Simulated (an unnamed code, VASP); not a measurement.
# One calculation of Si, two programs

INCAR

```
SYSTEM = Si
  ALGO = Fast
  EDIFF = 1E-6
  ENCUT = 520
  GGA = CA
  ISIF = 2
  ISMEAR = 0
  LASPH = .True.
  LCHARG = .True.
  LELF = .True.
  LREAL = .False.
  LVHAR = .True.
  LWAVE = .False.
  NBANDS = 26
  NELM = 80
  PREC = Accurate
  SIGMA = 0.15
```

File KPOINTS:

```
k-points
0
Gamma
  8 8 8
  0 0 0
```

The input POSCAR:

```
Si
1.0
   -3.3822053796      3.3822053796      3.3822053796
    3.3822053796     -3.3822053796      3.3822053796
    3.3822053796      3.3822053796     -3.3822053796
Si
8
Direct
    0.2044837085      0.2044837085      0.2044837085
    0.5000000000      0.0000000000      0.2955162915
    0.2955162915      0.5000000000      0.0000000000
    0.0000000000      0.2955162915      0.5000000000
    0.7955162915      0.7955162915      0.7955162915
    0.5000000000      0.0000000000      0.7044837085
    0.7044837085      0.5000000000      0.0000000000
    0.0000000000      0.7044837085      0.5000000000
```

Input for the unnamed code:

```yaml
crystal:
  lattice:
    - [-3.3822053796, 3.3822053796, 3.3822053796]
    - [3.3822053796, -3.3822053796, 3.3822053796]
    - [3.3822053796, 3.3822053796, -3.3822053796]
  atoms:
    - { symbol: Si, position: [0.2044837085, 0.2044837085, 0.2044837085] }
    - { symbol: Si, position: [0.5, 0.0, 0.2955162915] }
    - { symbol: Si, position: [0.2955162915, 0.5, 0.0] }
    - { symbol: Si, position: [0.0, 0.2955162915, 0.5] }
    - { symbol: Si, position: [0.7955162915, 0.7955162915, 0.7955162915] }
    - { symbol: Si, position: [0.5, 0.0, 0.7044837085] }
    - { symbol: Si, position: [0.7044837085, 0.5, 0.0] }
    - { symbol: Si, position: [0.0, 0.7044837085, 0.5] }
basis:
  ecutwfc: 420
kpoints:
  mp_grid: { grid: [8, 8, 8] }
hamiltonian:
  xc: lda
scf:
  occupations: { method: gaussian, width: 0.15 }
output:
  forces: true
  stress: true
  eigenvalues: true
```

Change from the starting cell: strain +0.030 along x and y, +0.030 along z, atoms carried along.

Alike in both runs: task single point; functional LDA; k mesh 8 × 8 × 8; occupations gaussian, width 0.15 eV; no spin polarisation.

```csv
,VASP,unnamed code
version,VASP 6.6.1,unnamed code
potentials or method,"VASP PAW LDA potentials, release 64 (Si)","scalar-relativistic, plane waves, PAW"
plane-wave cutoff (eV),520,420
valence electrons in the cell,32,32
```

```tsv
	VASP	unnamed code	unnamed code less VASP
gap on the k mesh at the Fermi level (eV)	none	none	-
pressure (GPa)	-7.6	-7.7	-0.02
rms of the force components (eV/Å)	0.196	0.200	+0.0038
```

LDA's correlation is that of Perdew and Zunger in VASP and of Perdew and Wang (1992) in the unnamed code. Atom by atom the forces differ by 0.004 eV/Å (rms over components). A gap of «none» marks a metal or a gap that the smearing closes.

Time and hardware:

- unnamed code: 9.4 s of wall time on 2 threads of an AMD EPYC (Zen 3), started by `dft run input.yaml --threads 2 --pin off --max-ram 5120MiB --backend cpu --events-out ev --progress --plain --runs-dir out`.

Each time is that of a single run on a shared host, so it is rough. A time includes anything else that the run computed. The unnamed code was a development build. These times show the scale of the cost.
